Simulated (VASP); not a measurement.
# MgS (P4_2/mnm) in VASP: a series of runs, part 2 of 2

VASP 6.6.1. The steps go on from the part before.

### Step 3. Relaxation of cell and atoms, PBE

This run uses another cell than the first one, of 24.09 Å³/atom.

Input file INCAR:

```
PREC = Accurate ; ENCUT = 600
EDIFF = 1E-6 ; ISMEAR = 0
SIGMA = 0.02 ; LREAL = False
LASPH = True ; NELM = 60
ALGO = Normal ; ISIF = 3
LWAVE = False ; LCHARG = False
GGA = PE ; IBRION = 2
NSW = 100 ; EDIFFG = -0.01
```

Input file KPOINTS:

```
regular mesh
0
Gamma
  4 4 6
```

Input file POSCAR:

```
MgS
1.0
    6.8619136808      0.0000000000      0.0000000000
    0.0000000000      6.8619136808      0.0000000000
    0.0000000000      0.0000000000      4.0924642217
Mg S
4 4
Direct
    0.6739534093      0.6739534093      0.0000000000
    0.8260465907      0.1739534093      0.5000000000
    0.3260465907      0.3260465907      0.0000000000
    0.1739534093      0.8260465907      0.5000000000
    0.8116164449      0.8116164449      0.5000000000
    0.6883835551      0.3116164449      0.0000000000
    0.1883835551      0.1883835551      0.5000000000
    0.3116164449      0.6883835551      0.0000000000
```

Potentials or basis: VASP PAW PBE potentials, release 64 (Mg, S).

Launch:

```
$ cat potpaw_PBE.64/Mg/POTCAR potpaw_PBE.64/S/POTCAR > POTCAR
$ mpirun -np 1 vasp_std > vasp.out
```

OUTCAR:

```text
PREC = Accurate
   ENCUT = 600
   EDIFF = 1E-6
   ISMEAR = 0
   LREAL = False
   LASPH = True
   NELM = 60
   ISIF = 3
   GGA = PE
   IBRION = 2
   NSW = 100
   EDIFFG = -0.01

 ion  position               nearest neighbor table
   1  0.674  0.674  0.000-   5 2.44   5 2.44   8 2.49   6 2.49   3 3.38
   2  0.826  0.174  0.500-   6 2.44   6 2.44   7 2.49   5 2.49   4 3.38
   3  0.326  0.326  0.000-   7 2.44   7 2.44   8 2.49   6 2.49   1 3.38
   4  0.174  0.826  0.500-   8 2.44   8 2.44   5 2.49   7 2.49   2 3.38
   5  0.812  0.812  0.500-   1 2.44   1 2.44   4 2.49   2 2.49
   6  0.688  0.312  0.000-   2 2.44   2 2.44   3 2.49   1 2.49
   7  0.188  0.188  0.500-   3 2.44   3 2.44   4 2.49   2 2.49
   8  0.312  0.688  0.000-   4 2.44   4 2.44   1 2.49   3 2.49

  LATTYP: Found a simple tetragonal cell.
 ALAT       =     6.8619136808
 C/A-ratio  =     0.5964027547

  Lattice vectors:

 A1 = (   6.8619136808,   0.0000000000,   0.0000000000)
 A2 = (   0.0000000000,   6.8619136808,   0.0000000000)
 A3 = (   0.0000000000,   0.0000000000,   4.0924642217)

Analysis of symmetry for initial positions (statically):
=====================================================================
 Subroutine PRICEL returns:
 Original cell was already a primitive cell.

 Routine SETGRP: Setting up the symmetry group for a
 simple tetragonal supercell.

 Subroutine GETGRP returns: Found 16 space group operations
 (whereof  8 operations were pure point group operations)
 out of a pool of 16 trial point group operations.

The static configuration has the point symmetry D_2h.
 The point group associated with its full space group is D_4h.

Analysis of symmetry for dynamics (positions and initial velocities):
=====================================================================
 Subroutine PRICEL returns:
 Original cell was already a primitive cell.

 Routine SETGRP: Setting up the symmetry group for a
 simple tetragonal supercell.

[... 124 lines left out ...]
   POTIM  = 0.5000    time-step for ionic-motion
   TEBEG  =    0.0;   TEEND  =   0.0 temperature during run
   PSTRESS=    0.0 pullay stress
   NELECT =      32.0000    total number of electrons
   NUPDOWN=      -1.0000    fix difference up-down
   EMIN   =  10.00;   EMAX   =-10.00  energy-range for DOS
   EFERMI =   0.00;   METHOD = LEGACY
   ISMEAR =     0;   SIGMA  =   0.02  broadening in eV -4-tet -1-fermi 0-gaus
   EFERMI_NEDOS =   21; number of points for ismear=-14 and -15
   IALGO  =     38    algorithm
   IMIX   =      4    mixing-type and parameters
     AMIX     =   0.40;   BMIX     =  1.00
     AMIX_MAG =   1.60;   BMIX_MAG =  1.00
  volume/ion in A,a.u.               =      24.09       162.55
  Fermi-wavevector in a.u.,A,eV,Ry     =   0.899842  1.700455 11.016855  0.809716
  Thomas-Fermi vector in A             =   2.022726
   LORBIT       =      0    0 simple, 1 ext, 2 COOP (PROOUT), +10 PAW based schemes
   GGA     = PE    functional components
   LHFCALC =     F    Hartree Fock is set to
   AEXX    =    0.0000 exact exchange contribution
   IVDW    =     0    specifies the selected vdW correction
   LEPSILON=     F    determine dielectric tensor
   LRPA    =     F    only Hartree local field effects (RPA)
 conjugate gradient relaxation of ions
 non-spin polarized calculation
 Gauss-broadening in eV      SIGMA  =   0.02
  energy-cutoff  :      600.00
  volume of cell :      192.70
 maximum number of plane-waves:      6536
 NGX is ok and might be reduce to    56

--------------------------------------- Ionic step        1  -------------------------------------------

 number of electron      32.0000001 magnetization

 Free energy of the ion-electron system (eV)
  ---------------------------------------------------
  ext. energy  EPLUGINS =         0.00000000
  ---------------------------------------------------
  free energy    TOTEN  =       -33.77478160 eV

  energy without entropy =      -33.77478160  energy(sigma->0) =      -33.77478160

------------------------ aborting loop because EDIFF is reached ----------------------------------------

  FORCE on cell =-STRESS in cart. coord.  units (eV):
  Direction    XX          YY          ZZ          XY          YZ          ZX
  --------------------------------------------------------------------------------------
  -------------------------------------------------------------------------------------
  Total       -0.1311051     -0.1311051     -0.0987046      0.0000000      0.0000000      0.0000000
  in kB       -1.0900711     -1.0900711     -0.8206772      0.0000000      0.0000000      0.0000000
  external PRESSURE =      -1.0002732 kB  Pullay stress =       0.0000000 kB
[... 155 lines left out ...]
--------------------------------------- Ionic step        5  -------------------------------------------

 number of electron      32.0000001 magnetization

 Free energy of the ion-electron system (eV)
  ---------------------------------------------------
  ext. energy  EPLUGINS =         0.00000000
  ---------------------------------------------------
  free energy    TOTEN  =       -33.77589221 eV

  energy without entropy =      -33.77589221  energy(sigma->0) =      -33.77589221

 E-fermi :   0.8637     XC(G=0):  -8.0923

 val. band max:        0.7707083080   @ k =   0.0000   0.0000   0.0000
 cond. band min:       4.1272270972   @ k =   0.0000   0.0000   0.0000
 fundamental gap:      3.3565187892
 Fermi energy:         0.8637489822

 k-point     1 :       0.0000    0.0000    0.0000
  band No.  band energies     occupation
      1     -10.5260      2.00000
      2      -9.8608      2.00000
      3      -9.8608      2.00000
      4      -9.7543      2.00000
      5      -2.6640      2.00000
      6      -1.5386      2.00000
[... 600 lines left out ...]
  FREE ENERGIE OF THE ION-ELECTRON SYSTEM (eV)
  ---------------------------------------------------
  free  energy   TOTEN  =       -33.7758922115 eV

  energy  without entropy=      -33.7758922115  energy(sigma->0) =      -33.77589221

 reached required accuracy - stopping structural energy minimisation
```

Wall time 4.5 min (1 thread of Intel Xeon Platinum 8259CL at 2.50GHz (Skylake/Cascade Lake), shared host); peak memory 0.39 GiB.

What came out:

```
Free energy                           : -33.7759 eV
Relaxed volume                        : 24.06 Å³/atom
Relaxed cell                          : a = 6.869 Å, b = 6.869 Å, c = 4.079 Å, α = 90.00°, β = 90.00°, γ = 90.00°
Space group after relaxing (to 0.1 Å) : P4_2/mnm (No. 136)
Energy gained by relaxing             : 0.1 meV/atom
Ionic steps                           : 5
Pressure after relaxing               : 0.0 GPa
Largest force after relaxing          : 0.004 eV/Å
Band gap on the k mesh                : 3.36 eV
```

Forces in eV/Å, atoms in the order of the input:
```
Mg  -0.002 -0.002  0.000
Mg   0.002 -0.002  0.000
Mg   0.002  0.002  0.000
Mg  -0.002  0.002  0.000
S    0.003  0.003  0.000
S   -0.003  0.003  0.000
S   -0.003 -0.003  0.000
S    0.003 -0.003  0.000
```

The path:
| step | energy change (eV) | largest force (eV/Å) | pressure (GPa) | volume (Å³) |
| --- | --- | --- | --- | --- |
| 1 | 0.0000 | 0.0465 | -0.10 | 192.70 |
| 2 | -0.0006 | 0.0195 | 0.01 | 192.28 |
| 3 | -0.0006 | 0.0147 | 0.03 | 192.21 |
| 4 | -0.0008 | 0.0118 | 0.02 | 192.27 |
| 5 | -0.0011 | 0.0043 | 0.00 | 192.47 |

Final structure:
```yaml
crystal:
  lattice:
    - [6.86872, 0.00000, 0.00000]
    - [0.00000, 6.86872, 0.00000]
    - [0.00000, 0.00000, 4.07946]
  atoms:
    - { symbol: Mg, position: [0.67320, 0.67320, 0.00000] }
    - { symbol: Mg, position: [0.82680, 0.17320, 0.50000] }
    - { symbol: Mg, position: [0.32680, 0.32680, 0.00000] }
    - { symbol: Mg, position: [0.17320, 0.82680, 0.50000] }
    - { symbol: S, position: [0.81200, 0.81200, 0.50000] }
    - { symbol: S, position: [0.68800, 0.31200, 0.00000] }
    - { symbol: S, position: [0.18800, 0.18800, 0.50000] }
    - { symbol: S, position: [0.31200, 0.68800, 0.00000] }
```
